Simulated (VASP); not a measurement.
A run of VASP 6.6.1 is set up as follows.

The input POSCAR:

```
BN
1.0
    1.8130010000     -1.8130010000      0.0000000000
    1.8130010000      0.0000000000     -1.8130010000
    8.1585045000      6.7987537500      6.7987537500
B N
6 6
Direct
    0.6510500000      0.6510500000      0.0624666667
   -0.2239500000     -0.2239500000      0.8958000000
    0.2760500000      0.2760500000      0.2291333333
    0.5260500000      0.5260500000      0.5624666667
   -0.0989500000     -0.0989500000      0.3958000000
    0.1510500000      0.1510500000      0.7291333333
    0.5573000000      0.5573000000      0.4374666667
    0.9323000000      0.9323000000      0.2708000000
    0.1823000000      0.1823000000      0.6041333333
    0.4323000000      0.4323000000      0.9374666667
   -0.1927000000     -0.1927000000      0.7708000000
    0.3073000000      0.3073000000      0.1041333333
```

File INCAR.step1:

```
SYSTEM = BN
  PREC = Accurate
  ENCUT = 520
  ISMEAR = 0
  SIGMA = 0.05
  LREAL = .False.
  LASPH = .True.
  NELM = 80
  NBANDS = 36
  GGA = PE
  ALGO = Normal
  EDIFF = 1E-4
  LWAVE = .True.
  LCHARG = .False.
```

INCAR.step2

```
SYSTEM = BN
  PREC = Accurate
  ENCUT = 520
  EDIFF = 1E-7
  ISMEAR = 0
  SIGMA = 0.05
  LREAL = .False.
  LASPH = .True.
  NELM = 80
  ALGO = Normal
  ISIF = 2
  LWAVE = .False.
  LCHARG = .True.
  METAGGA = R2SCAN
  LMIXTAU = .True.
  LELF = .True.
  LVHAR = .True.
  NBANDS = 36
  ISTART = 1
```

KPOINTS

```
Automatic mesh
0
Gamma
  10 10 2
  0 0 0
```

Potentials or basis: VASP PAW PBE potentials, release 64 (B, N).

The run is started by

```console
$ cat potpaw_PBE.64/B/POTCAR potpaw_PBE.64/N/POTCAR > POTCAR
$ cp INCAR.step1 INCAR
$ mpirun -np 1 vasp_std > vasp.out
$ cp INCAR.step2 INCAR
$ mpirun -np 1 vasp_std > vasp.out
```

Task: What does it give for the pressure?

Result: -0.8 GPa.

Task: What does it give for the largest force?

Result: 4.895 eV/Å.

Stress tensor (GPa, compression positive):
```
-20.79   5.55   5.55
  5.55   9.20  17.00
  5.55  17.00   9.20
```

Caveat: the cell differs from its parent crystal (the part above a cut slid along it); the stress differs along the axes, from -21 to 9 GPa; the PAW data sets were made with another functional, which shifts forces and pressure a little.

Time and hardware: the r2SCAN single point behind this (12 atoms in its input) took 7.2 min of wall time on one MPI rank of AMD EPYC 7R13 (Zen 3). The host was shared with other jobs, which can slow a run.
